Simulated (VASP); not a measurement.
H3C2N: single point with PBE+D3(BJ)

Crystal: H3C2N.

```
CELL_PARAMETERS angstrom
3.97454 0.00000 0.02484
0.00000 8.05991 0.00000
-1.30672 0.00000 7.65428
ATOMIC_POSITIONS crystal
H 0.90036 0.38805 0.15919
H 0.09964 0.88805 0.34081
H 0.09964 0.61195 0.84081
H 0.90036 0.11195 0.65919
H 0.24569 0.53285 0.17395
H 0.75431 0.03285 0.32605
H 0.75431 0.46715 0.82605
H 0.24569 0.96715 0.67395
H 0.95170 0.54528 0.32398
H 0.04830 0.04528 0.17602
H 0.04830 0.45472 0.67602
H 0.95170 0.95472 0.82398
C 0.08709 0.45985 0.24922
C 0.91291 0.95985 0.25078
C 0.91291 0.54015 0.75078
C 0.08709 0.04015 0.74922
C 0.29892 0.34944 0.36713
C 0.70108 0.84944 0.13287
C 0.70108 0.65056 0.63287
C 0.29892 0.15056 0.86713
N 0.46958 0.26083 0.46208
N 0.53042 0.76083 0.03792
N 0.53042 0.73917 0.53792
N 0.46958 0.23917 0.96208
```

```
Program                : VASP 6.6.1
Task                   : single point
Functional             : PBE
Dispersion             : D3(BJ)
Potentials or basis    : VASP PAW PBE potentials, release 64 (H, C, N)
Cutoff                 : 520 eV
k mesh                 : 6 × 4 × 4
Occupations            : gaussian, width 0.01 eV
Spin                   : no spin polarisation
Dipole correction      : no
Further INCAR settings : LREAL = Auto; ALGO = Normal; EDIFF = 1e-06; NBANDS = 50
```

| Property | Result |
| --- | --- |
| Pressure | 0.3 GPa |
| Largest force | 0.416 eV/Å |
| Band gap on the k mesh | 6.74 eV (least direct gap 6.81 eV) |
| Dispersion energy per atom | -0.065 eV |

Forces on the atoms (eV/Å):
```
H   -0.017 -0.015 -0.019
H    0.017 -0.015  0.019
H    0.017  0.015  0.019
H   -0.017  0.015 -0.019
H    0.017  0.014 -0.014
H   -0.017  0.014  0.014
H   -0.017 -0.014  0.014
H    0.017 -0.014 -0.014
H   -0.014  0.016  0.014
H    0.014  0.016 -0.014
H    0.014 -0.016 -0.014
H   -0.014 -0.016  0.014
C    0.017 -0.021  0.012
C   -0.017 -0.021 -0.012
C   -0.017  0.021 -0.012
C    0.017  0.021  0.012
C   -0.199  0.256 -0.258
C    0.199  0.256  0.258
C    0.199 -0.256  0.258
C   -0.199 -0.256 -0.258
N    0.199 -0.255  0.261
N   -0.199 -0.255 -0.261
N   -0.199  0.255 -0.261
N    0.199  0.255  0.261
```

Stress tensor (GPa, compression positive):
```
0.16 0.00 0.36
0.00 0.35 0.00
0.36 0.00 0.36
```

Levels at points of the mesh, in eV from the valence-band top:
```tsv
k point	band 30	band 31	band 32	band 33	band 34	band 35
(0.00, 0.00, 0.00)	-0.12	-0.12	-0.08	6.74	6.81	7.16
(0.50, 0.00, 0.00)	-0.21	-0.14	-0.01	6.82	6.91	7.13
(0.00, 0.50, 0.00)	-0.25	-0.08	-0.08	6.92	6.92	6.99
(0.50, 0.50, 0.00)	-0.19	-0.10	-0.10	7.01	7.01	7.35
(0.00, 0.00, 0.50)	-0.22	-0.05	-0.05	6.85	6.85	7.34
(0.50, 0.00, 0.50)	-0.17	-0.09	-0.09	7.04	7.04	7.24
(0.00, 0.50, 0.50)	-0.22	-0.14	-0.14	7.05	7.05	7.06
(0.50, 0.50, 0.50)	-0.30	0.00	0.00	7.17	7.17	7.30
```

Run time: 17 min on 1 thread of Intel(R) Xeon(R) Platinum 8488C (Sapphire Rapids) (shared host), peak memory 0.5 GiB.

A k mesh can miss the band edges. As with any semilocal functional, this PBE gap is likely too small.
